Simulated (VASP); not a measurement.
Be3ZnSe4, 8 atoms in the cell. The structure is cubic, space group P-43m (No. 215). Conventional cell: a = 5.320 Å, b = 5.320 Å, c = 5.320 Å, α = 90.00°, β = 90.00°, γ = 90.00°. Within 3.0 Å of Be (site symmetry -42m) lie 4 Se at 2.27 Å. Zn (site symmetry -43m) has 4 Se at 2.42 Å within 3.2 Å. Within 3.0 Å of Se (site symmetry 3m) lie 3 Be at 2.27 Å and 1 Zn at 2.42 Å. 

```yaml
Program: VASP 6.6.1
Task: single point
Functional: PBE
Potentials_or_basis: VASP PAW PBE potentials, release 64 (Be, Zn, Se)
Cutoff: 520 eV
k_mesh: 4 × 4 × 4
Occupations: gaussian, width 0.1 eV
Spin: no spin polarisation
Dipole_correction: no
Further_INCAR_settings: ALGO = Normal; EDIFF = 1e-06; NBANDS = 31
```

Potentials or basis: VASP PAW PBE potentials, release 64 (Be, Zn, Se).

Command:

```console
$ cat potpaw_PBE.64/Be/POTCAR potpaw_PBE.64/Zn/POTCAR potpaw_PBE.64/Se/POTCAR > POTCAR
$ mpirun -np 1 vasp_std > vasp.out
```

Hardware: 1 thread of AMD EPYC 7R13 Processor (Zen 3), with other jobs on the host.

**Question.** Estimate the wall time of this run.

**Answer.** Run time: 47 s on 1 thread of AMD EPYC 7R13 Processor (Zen 3), on a shared host, peak memory 0.22 GiB. Counts: scf iterations 14, k points 10.
